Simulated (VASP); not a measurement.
# Er4Br (P4/mmm) in VASP: further runs

The runs below take Er4Br through single point, with PBE.

Program: VASP 6.6.1. These are calculated values, not measurements. Logs are shortened: lines on timing, memory, paths and dates and some standing lists are left out, and cuts for length are marked.

## Step 1: The cell of the first run

Symmetry: P4/mmm, No. 123, tetragonal system. The conventional cell has a = 4.755 Å, b = 4.755 Å, c = 6.823 Å, α = 90.00°, β = 90.00°, γ = 90.00°. Within 3.9 Å of Er (site symmetry 2mm) lie 2 Br at 2.97 Å and 6 Er at 3.27 to 3.55 Å. Br (site symmetry 4/mmm) has 8 Er at 2.97 Å within 3.9 Å.

The cell was generated, and may not be a known phase.

## Step 2: Single point, PBE

Contents of INCAR:

```
SYSTEM = Er4Br
PREC     = Accurate       ! precision mode
ENCUT    = 500            ! plane-wave cutoff, eV
EDIFF    = 1E-6           ! SCF threshold, eV
ISMEAR   = 0              ! smearing method
SIGMA    = 0.2            ! smearing width, eV
LREAL    = .FALSE.        ! projectors in reciprocal space
LASPH    = .TRUE.         ! aspherical terms in the spheres
NELM     = 200            ! most SCF steps
ALGO     = Normal         ! electronic algorithm
ISIF     = 2              ! what is computed and relaxed
LWAVE    = .FALSE.        ! write WAVECAR
LCHARG   = .TRUE.         ! write CHGCAR
GGA      = PE             ! functional
LELF     = .TRUE.         ! ELF
LVHAR    = .TRUE.       
NBANDS   = 30             ! bands
GGA_COMPAT= .FALSE.      
LMAXMIX  = 6              ! l up to which the mixer works
```

Contents of KPOINTS:

```
Automatic mesh
0
G
  4 4 3
  0 0 0
```

Contents of POSCAR:

```
Er4Br
1.0
    4.7552491158      0.0000000000      0.0000000000
    0.0000000000      4.7552491158      0.0000000000
    0.0000000000      0.0000000000      6.8230377710
Er Br
4 1
Direct
    0.0000000000      0.5000000000      0.2395864505
    0.5000000000      0.0000000000      0.2395864505
    0.0000000000      0.5000000000      0.7604135495
    0.5000000000      0.0000000000      0.7604135495
    0.0000000000      0.0000000000      0.5000000000
```

Potentials or basis: VASP PAW PBE potentials, release 64 (Er_3, Br), 4f in core.

The run is started by

```sh
> cat potpaw_PBE.64/Er_3/POTCAR potpaw_PBE.64/Br/POTCAR > POTCAR
> mpirun -np 1 vasp_std > vasp.out
```

OUTCAR:

```text
SYSTEM = Er4Br
   PREC = Accurate
   ENCUT = 500
   EDIFF = 1E-6
   ISMEAR = 0
   LREAL = .FALSE.
   LASPH = .TRUE.
   NELM = 200
   ISIF = 2
   GGA = PE

 ion  position               nearest neighbor table
   1  0.000  0.500  0.240-   5 2.97   5 2.97   3 3.27   2 3.36   2 3.36   2 3.36   2 3.36   3 3.55

   2  0.500  0.000  0.240-   5 2.97   5 2.97   4 3.27   1 3.36   1 3.36   1 3.36   1 3.36   4 3.55

   3  0.000  0.500  0.760-   5 2.97   5 2.97   1 3.27   4 3.36   4 3.36   4 3.36   4 3.36   1 3.55

   4  0.500  0.000  0.760-   5 2.97   5 2.97   2 3.27   3 3.36   3 3.36   3 3.36   3 3.36   2 3.55

   5  0.000  0.000  0.500-   1 2.97   2 2.97   3 2.97   4 2.97   1 2.97   3 2.97   2 2.97   4 2.97

  LATTYP: Found a simple tetragonal cell.
 ALAT       =     4.7552491158
 C/A-ratio  =     1.4348433920

  Lattice vectors:

 A1 = (   4.7552491158,   0.0000000000,   0.0000000000)
 A2 = (   0.0000000000,   4.7552491158,   0.0000000000)
 A3 = (   0.0000000000,   0.0000000000,   6.8230377710)

Analysis of symmetry for initial positions (statically):
=====================================================================
 Subroutine PRICEL returns:
 Original cell was already a primitive cell.

 Routine SETGRP: Setting up the symmetry group for a
 simple tetragonal supercell.

 Subroutine GETGRP returns: Found 16 space group operations
 (whereof 16 operations were pure point group operations)
 out of a pool of 16 trial point group operations.

The static configuration has the point symmetry D_4h.

Analysis of symmetry for dynamics (positions and initial velocities):
=====================================================================
 Subroutine PRICEL returns:
 Original cell was already a primitive cell.

 Routine SETGRP: Setting up the symmetry group for a
 simple tetragonal supercell.

 Subroutine GETGRP returns: Found 16 space group operations
 (whereof 16 operations were pure point group operations)
 out of a pool of 16 trial point group operations.

The dynamic configuration has the point symmetry D_4h.

 Subroutine INISYM returns: Found 16 space group operations
 (whereof 16 operations are pure point group operations),
 and found     1 'primitive' translations

----------------------------------------------------------------------------------------

                                     Primitive cell

  volume of cell :     154.2852

  direct lattice vectors                    reciprocal lattice vectors
     4.755249116  0.000000000  0.000000000     0.210293925  0.000000000  0.000000000
     0.000000000  4.755249116  0.000000000     0.000000000  0.210293925  0.000000000
     0.000000000  0.000000000  6.823037771     0.000000000  0.000000000  0.146562284

  length of vectors
     4.755249116  4.755249116  6.823037771     0.210293925  0.210293925  0.146562284

  position of ions in fractional coordinates (direct lattice)
     0.000000000  0.500000000  0.239586450
     0.500000000  0.000000000  0.239586450
     0.000000000  0.500000000  0.760413550
     0.500000000  0.000000000  0.760413550
     0.000000000  0.000000000  0.500000000

  ion indices of the primitive-cell ions
   primitive index   ion index
                 1           1
                 2           2
                 3           3
                 4           4
                 5           5

----------------------------------------------------------------------------------------

 KPOINTS: Automatic mesh

Automatic generation of k-mesh.
 Grid dimensions read from file:
 generate k-points for:    4    4    3

 Generating k-lattice:

  Cartesian coordinates                     Fractional coordinates (reciprocal lattice)
     0.052573481  0.000000000  0.000000000     0.250000000  0.000000000  0.000000000
     0.000000000  0.052573481  0.000000000     0.000000000  0.250000000  0.000000000
     0.000000000  0.000000000  0.048854095     0.000000000  0.000000000  0.333333333

  Length of vectors
     0.052573481  0.052573481  0.048854095

  Shift w.r.t. Gamma in fractional coordinates (k-lattice)
     0.000000000  0.000000000  0.000000000

 Subroutine IBZKPT returns following result:
 ===========================================

 Found     12 irreducible k-points:

 Following reciprocal coordinates:
            Coordinates               Weight
  0.000000  0.000000  0.000000      1.000000
  0.250000  0.000000  0.000000      4.000000
  0.500000  0.000000  0.000000      2.000000
  0.250000  0.250000  0.000000      4.000000
  0.500000  0.250000  0.000000      4.000000
  0.500000  0.500000  0.000000      1.000000
  0.000000  0.000000  0.333333      2.000000
  0.250000  0.000000  0.333333      8.000000
  0.500000  0.000000  0.333333      4.000000
  0.250000  0.250000  0.333333      8.000000
  0.500000  0.250000  0.333333      8.000000
  0.500000  0.500000  0.333333      2.000000
   k-points           NKPTS =     12   k-points in BZ     NKDIM =     12   number of bands    NBANDS=     30
   number of dos      NEDOS =    301   number of ions     NIONS =      5
   total plane-waves  NPLWV =  64800
   dimension x,y,z NGX =    36 NGY =   36 NGZ =   50
   dimension x,y,z NGXF=    72 NGYF=   72 NGZF=  100
   ions per type =               4   1
   NGX,Y,Z   is equivalent  to a cutoff of  12.59, 12.59, 12.18 a.u.
   NGXF,Y,Z  is equivalent  to a cutoff of  25.17, 25.17, 24.37 a.u.
 SYSTEM =  Er4Br
   PREC   = accura    normal or accurate (medium, high low for compatibility)
   ISTART =      0    job   : 0-new  1-cont  2-samecut
   ICHARG =      2    charge: 1-file 2-atom 10-const
   ISPIN  =      1    spin polarized calculation?
   LNONCOLLINEAR =      F non collinear calculations
   LSORBIT =      F    spin-orbit coupling
   LASPH  =      T    aspherical Exc in radial PAW
   ENCUT  =  500.0 eV  36.75 Ry    6.06 a.u.   8.67  8.67 12.44*2*pi/ulx,y,z
   NELM   =    200;   NELMIN=  2; NELMDL= -5     # of ELM steps
   EDIFF  = 0.1E-05   stopping-criterion for ELM
   LREAL  =      F    real-space projection
   EDIFFG = 0.1E-04   stopping-criterion for IOM
   NSW    =      0    number of steps for IOM
   IBRION =     -1    ionic relax: 0-MD 1-quasi-New 2-CG
   NFREE  =      0    steps in history (QN), initial steepest desc. (CG)
   ISIF   =      2    stress and relaxation
   ISYM   =      2    0-nonsym 1-usesym 2-fastsym
   POTIM  = 0.5000    time-step for ionic-motion
   TEBEG  =    0.0;   TEEND  =   0.0 temperature during run
   PSTRESS=    0.0 pullay stress
   NELECT =      43.0000    total number of electrons
   NUPDOWN=      -1.0000    fix difference up-down
   EMIN   =  10.00;   EMAX   =-10.00  energy-range for DOS
   EFERMI =   0.00;   METHOD = LEGACY
   ISMEAR =     0;   SIGMA  =   0.20  broadening in eV -4-tet -1-fermi 0-gaus
   EFERMI_NEDOS =   21; number of points for ismear=-14 and -15
   IALGO  =     38    algorithm
   IMIX   =      4    mixing-type and parameters
     AMIX     =   0.40;   BMIX     =  1.00
     AMIX_MAG =   1.60;   BMIX_MAG =  1.00
  volume/ion in A,a.u.               =      30.86       208.23
  Fermi-wavevector in a.u.,A,eV,Ry     =   1.069357  2.020792 15.558605  1.143525
  Thomas-Fermi vector in A             =   2.205034
   LORBIT       =      0    0 simple, 1 ext, 2 COOP (PROOUT), +10 PAW based schemes
   GGA     = PE    functional components
   LHFCALC =     F    Hartree Fock is set to
   AEXX    =    0.0000 exact exchange contribution
   IVDW    =     0    specifies the selected vdW correction
   LEPSILON=     F    determine dielectric tensor
   LRPA    =     F    only Hartree local field effects (RPA)
 non-spin polarized calculation
 Gauss-broadening in eV      SIGMA  =   0.20
  energy-cutoff  :      500.00
  volume of cell :      154.29
 maximum number of plane-waves:      3952
 NGX is ok and might be reduce to    36
   NGX = 17   NGY = 17   NGZ = 25

 number of electron      42.9999995 magnetization

 Free energy of the ion-electron system (eV)
  ---------------------------------------------------
  ext. energy  EPLUGINS =         0.00000000
  ---------------------------------------------------
  free energy    TOTEN  =       -18.33565253 eV

  energy without entropy =      -18.21176802  energy(sigma->0) =      -18.27371028

 E-fermi :   3.3535     XC(G=0):  -9.5499

 val. band max:        3.2917537390   @ k =   0.2500   0.2500   0.3333
 cond. band min:       3.3912407913   @ k =   0.0000   0.0000   0.0000
 fundamental gap:      0.0994870523
 Fermi energy:         3.3534834680

 k-point     1 :       0.0000    0.0000    0.0000
  band No.  band energies     occupation
      1     -22.1618      2.00000
      2     -22.0633      2.00000
      3     -22.0633      2.00000
      4     -22.0066      2.00000
      5     -22.0029      2.00000
      6     -22.0029      2.00000
[... 22 lines left out ...]
     29       5.6388      0.00000
     30       6.1024      0.00000

 k-point     2 :       0.2500    0.0000    0.0000
  band No.  band energies     occupation
      1     -22.1391      2.00000
      2     -22.0322      2.00000
      3     -22.0156      2.00000
      4     -22.0083      2.00000
      5     -21.9583      2.00000
      6     -21.9499      2.00000
[... 22 lines left out ...]
     29       5.7108      0.00000
     30       6.3530      0.00000

 k-point     3 :       0.5000    0.0000    0.0000
  band No.  band energies     occupation
      1     -22.0909      2.00000
      2     -22.0719      2.00000
      3     -21.9518      2.00000
      4     -21.9177      2.00000
      5     -21.8817      2.00000
      6     -21.8620      2.00000
[... 22 lines left out ...]
     29       5.1974      0.00000
     30       5.2068      0.00000

 k-point     4 :       0.2500    0.2500    0.0000
  band No.  band energies     occupation
      1     -22.1452      2.00000
      2     -22.1017      2.00000
      3     -22.0494      2.00000
      4     -22.0390      2.00000
      5     -21.8580      2.00000
      6     -21.8439      2.00000
[... 220 lines left out ...]
     29       5.4663      0.00000
     30       5.5678      0.00000

 k-point    11 :       0.5000    0.2500    0.3333
  band No.  band energies     occupation
      1     -22.1359      2.00000
      2     -22.0811      2.00000
      3     -21.9810      2.00000
      4     -21.9794      2.00000
      5     -21.9476      2.00000
      6     -21.9164      2.00000
[... 22 lines left out ...]
     29       5.6967      0.00000
     30       6.0467      0.00000

 k-point    12 :       0.5000    0.5000    0.3333
  band No.  band energies     occupation
      1     -22.2231      2.00000
      2     -22.1606      2.00000
      3     -22.0210      2.00000
      4     -21.9883      2.00000
      5     -21.9786      2.00000
      6     -21.9786      2.00000
[... 22 lines left out ...]
     29       5.8493      0.00000
     30       6.0311      0.00000

------------------------ aborting loop because EDIFF is reached ----------------------------------------

  FORCE on cell =-STRESS in cart. coord.  units (eV):
  Direction    XX          YY          ZZ          XY          YZ          ZX
  --------------------------------------------------------------------------------------
  -------------------------------------------------------------------------------------
  Total        0.0257615      0.0257615      0.4108078      0.0000000     -0.0000000      0.0000000
  in kB        0.2675203      0.2675203      4.2660407      0.0000000     -0.0000000      0.0000000
  external PRESSURE =       1.6003604 kB  Pullay stress =       0.0000000 kB

 VOLUME and BASIS-vectors are now :
 -----------------------------------------------------------------------------
  energy-cutoff  :      500.00
  volume of cell :      154.29
      direct lattice vectors                 reciprocal lattice vectors
     4.755249116  0.000000000  0.000000000     0.210293925  0.000000000  0.000000000
     0.000000000  4.755249116  0.000000000     0.000000000  0.210293925  0.000000000
     0.000000000  0.000000000  6.823037771     0.000000000  0.000000000  0.146562284

 POSITION                                       TOTAL-FORCE (eV/Angst)
 -----------------------------------------------------------------------------------
      0.00000      2.37762      1.63471         0.000000     -0.000000     -0.018901
      2.37762      0.00000      1.63471         0.000000     -0.000000     -0.018901
      0.00000      2.37762      5.18833        -0.000000     -0.000000      0.018901
      2.37762      0.00000      5.18833         0.000000      0.000000      0.018901
      0.00000      0.00000      3.41152         0.000000     -0.000000      0.000000
 -----------------------------------------------------------------------------------
    total drift:                                0.000000      0.000000      0.000000

  FREE ENERGIE OF THE ION-ELECTRON SYSTEM (eV)
  ---------------------------------------------------
  free  energy   TOTEN  =       -18.3356525349 eV

  energy  without entropy=      -18.2117680156  energy(sigma->0) =      -18.27371028
```

Run time: 35 s. Hardware: 1 thread of Intel Xeon 6975P-C (Granite Rapids), shared host; peak memory 0.25 GiB.

Results:

* Free energy: -18.3357 eV
* Pressure: 0.2 GPa
* Largest force: 0.019 eV/Å
* Band gap on the k mesh: zero (an odd number of electrons rules out a gap without spin polarisation)

Forces in eV/Å, atoms in the order of the input:
```
Er   0.000  0.000 -0.019
Er   0.000  0.000 -0.019
Er   0.000  0.000  0.019
Er   0.000  0.000  0.019
Br   0.000  0.000  0.000
```

Stress tensor (GPa, compression positive):
```
0.03 0.00 0.00
0.00 0.03 0.00
0.00 0.00 0.43
```

Caveat: spin-orbit coupling is left out, which moves the levels of the heavy elements; the 4f electrons are frozen in the core, so they carry no moment and show no levels; an odd number of electrons without spin polarisation forces a metal; a magnetic or distorted state may lie lower; the run has no spin polarisation. Spin polarisation is off, so any magnetic state and its effect on volume and gap are missing.

## Step 3: Single point, PBE

This run uses another cell than the first one, of 36.69 Å³/atom.

Contents of INCAR:

```
  PREC = Accurate
  ENCUT = 500
  EDIFF = 1E-6
  ISMEAR = 0
  SIGMA = 0.2
  LREAL = F
  LASPH = T
  NELM = 200
  ALGO = Normal
  ISIF = 2
  LWAVE = F
  LCHARG = T
  GGA = PE
  LELF = T
  LVHAR = T
  NBANDS = 30
  GGA_COMPAT = F
  LMAXMIX = 6
```

Contents of KPOINTS:

```
Automatic mesh
0
Gamma
  2 2 6
```

Contents of POSCAR:

```
Er4Br
1.0
    7.6661681207      0.0000000000      0.0000000000
    0.0000000000      7.6661681207      0.0000000000
    0.0000000000      0.0000000000      3.1214359635
Er Br
4 1
Direct
    0.2070928667      0.5000000000      0.5000000000
    0.7929071333      0.5000000000      0.5000000000
    0.5000000000      0.2070928667      0.5000000000
    0.5000000000      0.7929071333      0.5000000000
    0.0000000000      0.0000000000      0.5000000000
```

Potentials or basis: VASP PAW PBE potentials, release 64 (Er_3, Br), 4f in core.

The run is started by

```sh
> cat potpaw_PBE.64/Er_3/POTCAR potpaw_PBE.64/Br/POTCAR > POTCAR
> mpirun -np 1 vasp_std > vasp.out
```

Wall time 56 s (1 thread of Intel Xeon 6975P-C (Granite Rapids), shared host); peak memory 0.28 GiB.

Results (log left out):

| Property | Result |
| --- | --- |
| Free energy | -15.6611 eV |
| Pressure | 0.3 GPa |
| Band gap on the k mesh | zero (an odd number of electrons rules out a gap without spin polarisation) |

Stress tensor (GPa, compression positive):
```
0.11 0.00 0.00
0.00 0.11 0.00
0.00 0.00 0.56
```

Levels at points of the mesh, in eV from the Fermi level:
```
           k point  band 18  band 19  band 20  band 21  band 22  band 23  band 24  band 25
(0.00, 0.00, 0.00)    -1.74    -1.74    -1.02    -0.25     0.15     0.35     0.35     0.47
(0.50, 0.00, 0.00)    -1.83    -1.11    -0.58    -0.06     0.05     0.15     0.31     0.32
(0.50, 0.50, 0.00)    -2.35    -0.47    -0.41    -0.36     0.15     0.20     0.24     0.24
(0.00, 0.00, 0.50)    -1.42    -0.67    -0.59    -0.59    -0.33     0.66     0.93     0.93
(0.50, 0.00, 0.50)    -0.97    -0.96    -0.64    -0.19    -0.08    -0.07     0.43     1.15
(0.50, 0.50, 0.50)    -0.93    -0.90    -0.90     0.14     0.15     0.15     0.31     0.31
```

Caveat: the k points lie up to 0.41 Å⁻¹ apart, too coarse for converged energies and pressures of a metal; spin-orbit coupling is left out, which moves the levels of the heavy elements; the 4f electrons are frozen in the core, so they carry no moment and show no levels; an odd number of electrons without spin polarisation forces a metal; a magnetic or distorted state may lie lower; the run has no spin polarisation.

The gap in the log of VASP goes by the Fermi energy; the results here count the filled bands.